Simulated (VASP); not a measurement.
Here is a VASP 6.6.1 calculation.

INCAR

```
SYSTEM = Er4Cl
  PREC = Accurate
  ENCUT = 690
  EDIFF = 1E-6
  ISMEAR = 0
  SIGMA = 0.1
  LREAL = .False.
  LASPH = .True.
  NELM = 300
  ALGO = All
  ISIF = 2
  LWAVE = .False.
  LCHARG = .False.
  GGA = PE
  NBANDS = 56
  GGA_COMPAT = .False.
  LMAXMIX = 6
  ISEARCH = 1
  KPAR = 4
```

The input KPOINTS:

```
regular mesh
0
Gamma
  4 4 4
  0 0 0
```

POSCAR

```
Er4Cl
1.0
    4.9877838800      0.0000000000      0.0000000000
    0.0000000000      4.9877838800      0.0000000000
    0.0000000000      0.0000000000      4.9877838800
Er Cl
4 1
Direct
    0.5000000000      0.0000000000      0.0000000000
    0.0000000000      0.5000000000      0.0000000000
    0.0000000000      0.0000000000      0.5000000000
    0.5000000000      0.5000000000      0.5000000000
    0.0000000000      0.0000000000      0.0000000000
```

Potentials or basis: VASP PAW PBE potentials, release 64 (Er, Cl).

Command:

```sh
$ cat potpaw_PBE.64/Er/POTCAR potpaw_PBE.64/Cl/POTCAR > POTCAR
$ mpirun -np 4 vasp_std > vasp.out
```

(1) Estimate the band gap on the k mesh.

(2) Predict the pressure.

## Answers

(1) zero (an odd number of electrons rules out a gap without spin polarisation).

(2) 10.4 GPa.

Caveat: the cell stands under pressure; spin-orbit coupling is left out, which moves the levels of the heavy elements; the run has no spin polarisation; semilocal functionals describe open f shells poorly, which spoils levels, moments and volumes.

The PBE single point behind this (5 atoms in its input) took 13 min of wall time on 4 MPI ranks of AMD EPYC 9R45 (Zen 5). The host was shared, so the time is rough.
